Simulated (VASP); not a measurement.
Write the native input for VASP 6.6.1 that does the following.

- Task: single point
- Functional: PBE
- Potentials or basis: VASP PAW PBE potentials, release 64 (Fe_sv, O_h)
- Cutoff: 1340 eV
- k mesh: 11 × 11 × 11
- Occupations: fermi-dirac, width 0.05 eV
- Spin: collinear spin, ferromagnetic start
- Starting moments: [3.0, 0.0] μB
- Dipole correction: no
- Further INCAR settings: ALGO = Normal; EDIFF = 1e-06; NBANDS = 22

The structure of FeO lies in POSCAR:

```
FeO
1.0
    0.0000000000      2.1409337923      2.1409337923
    2.1409337923      0.0000000000      2.1409337923
    2.1409337923      2.1409337923      0.0000000000
Fe O
1 1
Direct
    0.0000000000      0.0000000000      0.0000000000
    0.5000000000      0.5000000000      0.5000000000
```

One way to write it, as run:

INCAR

```
PREC = Accurate ; ENCUT = 1340
EDIFF = 1E-6 ; ISMEAR = -1
SIGMA = 0.05 ; LREAL = False
LASPH = True ; NELM = 200
ALGO = Normal ; ISIF = 2
LWAVE = False ; LCHARG = True
ISPIN = 2 ; MAGMOM = 3 0
LORBIT = 11 ; LMAXMIX = 4
GGA = PE ; LELF = True
LVHAR = True ; NBANDS = 22
GGA_COMPAT = False
```

KPOINTS

```
regular mesh
0
Gamma
  11 11 11
```

Potentials or basis: VASP PAW PBE potentials, release 64 (Fe_sv, O_h).

Run with:

```sh
$ cat potpaw_PBE.64/Fe_sv/POTCAR potpaw_PBE.64/O_h/POTCAR > POTCAR
$ mpirun -np 1 vasp_std > vasp.out
```

It gave:

```yaml
Pressure: 2.9 GPa
Band_gap_on_the_k_mesh: zero (filled and empty bands overlap)
Net_moment: 4.00 μB per cell
Site_moments: Fe +3.48; O +0.24 μB
Valence_electrons_inside_the_program's_atomic_spheres: Fe 13.62; O 3.35
```

Caveat: a cell with one magnetic atom can't hold antiferromagnetic order, which such compounds often take; semilocal functionals often make such compounds metallic where correlation or magnetic order opens a gap, which also shifts bond lengths.

Run time: 3.8 min on 1 thread of Intel(R) Xeon(R) Platinum 8488C (Sapphire Rapids), with other jobs on the host, peak memory 0.33 GiB.
